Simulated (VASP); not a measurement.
AlP: single point with PBE+D3(BJ)

System: AlP, a slab with vacuum.

```
CELL_PARAMETERS angstrom
3.92631 0.00000 0.00000
-1.96315 3.40028 0.00000
0.00000 0.00000 17.51750
ATOMIC_POSITIONS crystal
Al 0.33333 0.66667 0.28344
Al 0.50000 0.00000 0.42432
P 0.66667 0.33333 0.25689
P 0.16667 0.33333 0.45086
```

This cell differs from its parent crystal: layers slid over each other, then relaxed in part.

| Quantity | Value |
| --- | --- |
| Program | VASP 6.6.1 |
| Task | single point |
| Functional | PBE |
| Dispersion | D3(BJ) |
| Potentials or basis | VASP PAW PBE potentials, release 64 (Al, P) |
| Cutoff | 400 eV |
| k mesh | 9 × 9 × 1 |
| Occupations | gaussian, width 0.05 eV |
| Spin | no spin polarisation |

```yaml
Largest_force: 0.584 eV/Å
Band_gap_on_the_k_mesh: 0.52 eV (least direct gap 0.60 eV)
Dispersion_energy_per_atom: -0.206 eV
```

Forces on the atoms (eV/Å):
```
Al   0.000 -0.584  0.005
Al   0.000  0.584 -0.005
P    0.000 -0.501  0.001
P    0.000  0.501 -0.001
```

Levels at points of the mesh, in eV from the valence-band top:
| k point | band 5 | band 6 | band 7 | band 8 | band 9 | band 10 | band 11 | band 12 |
| --- | --- | --- | --- | --- | --- | --- | --- | --- |
| (0.00, 0.00, 0.00) | -1.19 | -1.00 | -0.74 | -0.69 | 1.84 | 2.47 | 3.61 | 4.25 |

Wall time 3.4 min on 1 thread of Intel Xeon 8259CL (shared host), peak memory 0.31 GiB.

Caveat: the cell differs from its parent crystal (layers slid over each other, then relaxed in part).
